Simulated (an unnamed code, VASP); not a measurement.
**BaTiO3: VASP beside the unnamed code**

```
CELL_PARAMETERS angstrom
4.00600 0.00000 0.00000
0.00000 4.00600 0.00000
0.00000 0.00000 4.00600
ATOMIC_POSITIONS crystal
Ba 0.50000 0.50000 0.50000
Ti 0.00000 0.00000 0.00000
O 0.00000 0.00000 0.50000
O 0.00000 0.50000 0.00000
O 0.50000 0.00000 0.00000
```

Alike in both runs: task single point; functional PBE; k mesh 7 × 7 × 7; occupations fermi-dirac, width 0.05 eV; no spin polarisation.

|  | VASP | unnamed code |
| --- | --- | --- |
| version | VASP 6.6.1 | unnamed code |
| potentials or method | VASP PAW PBE potentials, release 64 (Ba_sv, Ti_sv, O_h) | unnamed-code PAW soft_1 |
| plane-wave cutoff (eV) | 1340 | 420 |
| valence electrons in the cell | 40 | 40 |

|  | VASP | unnamed code | unnamed code less VASP |
| --- | --- | --- | --- |
| gap on the k mesh at the Fermi level (eV) | 1.80 | 1.87 | +0.066 |
| least direct gap on the mesh (eV) | 1.89 | 1.91 | +0.022 |
| pressure (GPa) | 3.3 | 1.7 | -1.57 |

Spin-orbit coupling is off throughout. Noted on the unnamed code's run: odd divisions of the mesh miss points on the zone boundary, where band edges often lie, so the gap on the mesh can be too wide.

Run times:

- unnamed code: 2.5 s of wall time on 1 thread of an Intel Xeon at 2.3 GHz, started by `dft run input.yaml --threads 1 --pin off --max-ram 3584MiB --backend cpu --events-out ev --progress --plain --runs-dir out`.

Each time is that of a single run on a shared host, so it is rough. A run may also have computed things that aren't shown. The unnamed code was a development build. These times show the scale of the cost.
